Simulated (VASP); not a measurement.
Input of a VASP 6.6.1 run:

Contents of INCAR:

```
PREC = Accurate
ENCUT = 600
EDIFF = 1E-6
ISMEAR = 0
SIGMA = 0.1
LREAL = False
LASPH = True
NELM = 100
ALGO = Normal
ISIF = 3
LWAVE = False
LCHARG = False
GGA = PE
IBRION = 2
NSW = 70
EDIFFG = -0.008
PSTRESS = 100.0
```

KPOINTS

```
Automatic mesh
0
Gamma
  9 9 6
```

Contents of POSCAR:

```
TaSi2
1.0
    4.7211302079      0.0000000000      0.0000000000
   -2.3605651039      4.0886186946      0.0000000000
    0.0000000000      0.0000000000      6.5025145470
Ta Si
3 6
Direct
    0.5000000000      0.0000000000      0.0000000000
    0.5000000000      0.5000000000      0.6666666667
    0.0000000000      0.5000000000      0.3333333333
    0.1589783855      0.3179567710      0.0000000000
    0.8410216145      0.1589783855      0.6666666667
    0.6820432290      0.8410216145      0.3333333333
    0.8410216145      0.6820432290      0.0000000000
    0.1589783855      0.8410216145      0.6666666667
    0.3179567710      0.1589783855      0.3333333333
```

Potentials or basis: VASP PAW PBE potentials, release 64 (Ta_pv, Si).

Launch:

```sh
$ cat potpaw_PBE.64/Ta_pv/POTCAR potpaw_PBE.64/Si/POTCAR > POTCAR
$ mpirun -np 1 vasp_std > vasp.out
```

Question: Estimate the relaxed volume.

Answer: 13.97 Å³/atom.

Question: Estimate the space group after relaxing (to 0.1 Å).

Answer: P6_422 (No. 181).

Step by step:
```tsv
step	energy change (eV)	largest force (eV/Å)	pressure (GPa)	volume (Å³)
1	0.0000	0.0047	10.40	125.52
2	-0.0387	0.0133	9.17	126.15
3	-0.0183	0.0033	9.85	125.80
4	-0.0173	0.0029	9.87	125.78
5	-0.0094	0.0055	10.08	125.65
6	-0.0123	0.0045	10.01	125.70
```

Caveat: the cell is relaxed towards a set pressure, so the run minimises the enthalpy, not the energy; an odd number of electrons without spin polarisation forces a metal; a magnetic or distorted state may lie lower.

Run time: the PBE cell relaxation behind this (9 atoms in its input) needed 6.9 min of wall time on one MPI rank of Intel Xeon 6975P-C (Granite Rapids). The host was shared with other jobs, which can slow a run.
